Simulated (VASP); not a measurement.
# CsLiCr2Te2S3: single point with PBE

Crystal: CsLiCr2Te2S3.

```xyz
9
Lattice="3.3193 1.9164 6.8798 -3.3193 1.9164 6.8798 0.0000 -3.8328 6.8798" Properties=species:S:1:pos:R:3 pbc="T T T"
Cs    0.0000    0.0000    0.0000
Li    0.0000    0.0000   10.3197
Cr    0.0000    0.0000   16.4802
Cr    0.0000    0.0000    4.1593
Te    0.0000    0.0000   14.0328
Te    0.0000    0.0000    6.6067
S    -2.4147    0.0000   10.3197
S     1.2074   -2.0912   10.3197
S     1.2074    2.0912   10.3197
```

- Program: VASP 6.6.1
- Task: single point
- Functional: PBE
- Potentials or basis: VASP PAW PBE potentials, release 64 (Cs_sv, Li_sv, Cr_pv, Te, S)
- Cutoff: 520 eV
- k mesh: 4 × 4 × 4
- Occupations: fermi-dirac, width 0.05 eV
- Spin: collinear spin, ferromagnetic start
- Starting moments: [0.0, 0.0, 3.0, 3.0, 0.0, 0.0, 0.0, 0.0, 0.0] μB
- Dipole correction: no
- Further INCAR settings: ALGO = Normal; EDIFF = 1e-06; NBANDS = 47

```json
{
 "Largest force": "0.021 eV/Å",
 "Band gap on the k mesh": "zero (filled and empty bands overlap)",
 "Net moment": "4.00 μB per cell",
 "Site moments": "Cs -0.01; Li +0.00; Cr +2.32; Te -0.23; S -0.08 μB",
 "Valence electrons inside the program's atomic spheres": "Cs 6.57; Li 2.06; Cr 10.79; Te 3.39; S 3.75"
}
```

Forces in eV/Å, atoms in the order of the input:
```
Cs   0.000  0.000  0.000
Li   0.000  0.000  0.000
Cr   0.000  0.000 -0.021
Cr   0.000  0.000  0.021
Te   0.000  0.000  0.019
Te   0.000  0.000 -0.019
S   -0.001  0.000  0.000
S    0.001 -0.001  0.000
S    0.001  0.001  0.000
```

Levels at points of the mesh, in eV from the Fermi level:
Spin up:
```tsv
k point	band 33	band 34	band 35	band 36	band 37	band 38
(0.00, 0.00, 0.00)	-0.49	-0.16	-0.16	0.08	0.34	0.34
(0.50, 0.00, 0.00)	-0.50	-0.26	-0.18	0.41	0.79	0.79
(0.50, 0.50, 0.00)	-0.66	-0.34	-0.03	0.11	0.42	0.43
(0.50, 0.50, 0.50)	-1.15	-0.44	-0.22	-0.22	0.87	0.87
```
Spin down:
| k point | band 27 | band 28 | band 29 | band 30 | band 31 | band 32 | band 33 | band 34 | band 35 | band 36 |
| --- | --- | --- | --- | --- | --- | --- | --- | --- | --- | --- |
| (0.00, 0.00, 0.00) | -2.07 | -2.03 | -1.74 | -0.21 | -0.21 | 0.73 | 0.73 | 1.06 | 1.06 | 1.08 |
| (0.50, 0.00, 0.00) | -2.00 | -1.67 | -1.48 | -0.89 | -0.77 | 0.81 | 1.10 | 1.28 | 1.59 | 1.68 |
| (0.50, 0.50, 0.00) | -2.17 | -1.93 | -1.59 | -0.67 | -0.30 | 0.86 | 0.90 | 1.07 | 1.49 | 1.51 |
| (0.50, 0.50, 0.50) | -1.89 | -1.65 | -1.65 | -0.73 | -0.73 | 0.72 | 0.72 | 0.88 | 1.20 | 1.20 |

It took 15 min on 1 thread of Intel Xeon 8481C, with other jobs on the host, peak memory 0.85 GiB.

Caveat: spin-orbit coupling is left out, which moves the levels of the heavy elements; the run started ferromagnetic, and an antiferromagnetic order may lie lower in energy. With open d or f shells a metallic result of PBE can be an artefact of self-interaction; +U or a hybrid may open a gap.
